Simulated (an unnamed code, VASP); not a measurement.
# One calculation of ZnW14, two programs

File INCAR:

```
SYSTEM = ZnW14
PREC = Accurate ; ENCUT = 400
EDIFF = 1E-6 ; ISMEAR = 1
SIGMA = 0.1 ; LREAL = .FALSE.
LASPH = .TRUE. ; NELM = 120
ALGO = Normal ; ISIF = 2
LWAVE = .FALSE. ; LCHARG = .TRUE.
LELF = .TRUE. ; LVHAR = .TRUE.
NBANDS = 117 ; GGA_COMPAT = .FALSE.
```

The input KPOINTS:

```
regular mesh
0
G
  3 3 3
  0 0 0
```

POSCAR

```
ZnW14
1.0
    6.3684112200      0.0000000000      0.0000000000
    0.0000000000      6.3684112200      0.0000000000
    0.0000000000      0.0000000000      6.3684112200
W Zn
14 1
Direct
   -0.0023906800     -0.0024702900     -0.0011227600
    0.0016485500      0.0015674300      0.4975250800
    0.2474554300      0.2473588900      0.7477077200
    0.0016479400      0.4961564000      0.0029301600
    0.2474498800      0.7462955800      0.2487529100
   -0.0082190900      0.5031284600      0.5044351600
    0.2505445100      0.7439910400      0.7453419900
    0.4962373700      0.0015547300      0.0029286300
    0.7464183300      0.2473500200      0.2487253900
    0.5031606900     -0.0082374400      0.5044221700
    0.7440504800      0.2504741200      0.7453237900
    0.5031675000      0.5030970500     -0.0069160100
    0.7440644600      0.7440129700      0.2518080800
    0.7470037700      0.7469436600      0.7482977600
    0.2734380500      0.2733992500      0.2747759600
```

Input for the unnamed code:

```yaml
crystal:
  lattice:
    - [6.36841122, 0.0, 0.0]
    - [0.0, 6.36841122, 0.0]
    - [0.0, 0.0, 6.36841122]
  atoms:
    - { symbol: W, position: [-0.00239068, -0.00247029, -0.00112276] }
    - { symbol: Zn, position: [0.27343805, 0.27339925, 0.27477596] }
    - { symbol: W, position: [0.00164855, 0.00156743, 0.49752508] }
    - { symbol: W, position: [0.24745543, 0.24735889, 0.74770772] }
    - { symbol: W, position: [0.00164794, 0.4961564, 0.00293016] }
    - { symbol: W, position: [0.24744988, 0.74629558, 0.24875291] }
    - { symbol: W, position: [-0.00821909, 0.50312846, 0.50443516] }
    - { symbol: W, position: [0.25054451, 0.74399104, 0.74534199] }
    - { symbol: W, position: [0.49623737, 0.00155473, 0.00292863] }
    - { symbol: W, position: [0.74641833, 0.24735002, 0.24872539] }
    - { symbol: W, position: [0.50316069, -0.00823744, 0.50442217] }
    - { symbol: W, position: [0.74405048, 0.25047412, 0.74532379] }
    - { symbol: W, position: [0.5031675, 0.50309705, -0.00691601] }
    - { symbol: W, position: [0.74406446, 0.74401297, 0.25180808] }
    - { symbol: W, position: [0.74700377, 0.74694366, 0.74829776] }
basis:
  ecutwfc: 420
  xc_grid: 2
hamiltonian:
  xc: lda
  pseudopotentials: { kind: paw, paw: { folder: soft_1 } }
kpoints:
  mp_grid: { grid: [3, 3, 3] }
scf:
  occupations: { method: methfessel_paxton, width: 0.1 }
  max_iter: 190
output:
  forces: true
  eigenvalues: true
checkpoint:
  write: "../q0.start.lda.run"
  compress: false
  write_wavefunctions: false
  write_every: 100000
```

Alike in both runs: task single point; functional LDA; k mesh 3 × 3 × 3; occupations methfessel-paxton of order 1, width 0.1 eV; no spin polarisation.

|  | VASP | unnamed code |
| --- | --- | --- |
| version | VASP 6.6.1 | unnamed code |
| potentials or method | VASP PAW LDA potentials, release 64 (W_sv, Zn) | plane-wave PAW DFT |
| plane-wave cutoff (eV) | 400 | 420 |
| valence electrons in the cell | 208 | 208 |

The unnamed code gave:

| Quantity | Value |
| --- | --- |
| rms of the force components (eV/Å) | 0.100 |

Q: Which values does VASP return?

A: rms of the force components (eV/Å): 0.089.

The unnamed code warns that its potentials were made for another functional, while VASP's fit it. LDA's correlation is that of Perdew and Zunger in VASP and of Perdew and Wang (1992) in the unnamed code.

Neither program's run includes spin-orbit coupling.

Run times:

- unnamed code: 4.3 s of wall time on 8 threads of an Intel Xeon Platinum 8488C (Sapphire Rapids), started by `dft run input.yaml --threads 8 --pin off --max-ram 18841MiB --backend cpu --events-out ev --progress --plain --runs-dir out`.

Each run was timed once on a shared host, so it is rough. A run may also have computed things that aren't shown. The unnamed code was a development build. These times show the scale of the cost.
